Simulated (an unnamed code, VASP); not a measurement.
Nb: VASP beside the unnamed code

```
Nb
1.0
     0.00000    2.19960    2.11500
     2.19960    0.00000    2.11500
     2.19960    2.19960    0.00000
Nb
1
Direct
  0.00000 0.00000 0.00000
```

Change from the starting cell: strain_xy = 0.04.

Alike in both runs: task single point; functional PBEsol; k mesh 11 × 11 × 11; occupations fermi-dirac, width 0.05 eV; no spin polarisation.

```csv
,VASP,unnamed code
version,VASP 6.6.1,unnamed code
potentials or method,"VASP PAW PBE potentials, release 64 (Nb_sv), cutoff 500 eV","all-electron LAPW, scalar-relativistic"
```

```csv
,VASP,unnamed code,unnamed code less VASP
gap on the k mesh at the Fermi level (eV),none,none,-
pressure (GPa),-17.7,-17.4,+0.25
"traceless stress, the component that is largest in VASP (GPa)",-5.41,-5.45,-0.038
```

VASP's potentials were made for PBE, not for PBEsol. A gap of «none» marks a metal or a gap that the smearing closes. The unnamed code ran all-electron here, and VASP with PAW potentials.

Run times:

|  | VASP | unnamed code |
| --- | --- | --- |
| wall time | not given | 6.5 s |
| run on | 1 core | 1 thread |
| processor | Intel Xeon 8259CL | AMD EPYC 7R13 (Zen 3) |
| launch command | `mpirun -np 1 vasp_std > vasp.out` | `dft run input.yaml --threads 1 --pin off --max-ram 3072MiB --backend cpu --events-out ev --progress --plain --runs-dir out` |

Each run was timed once on a shared host, so it is rough. A run may also have computed things that aren't shown. The unnamed code was a development build. These times show the scale of the cost.
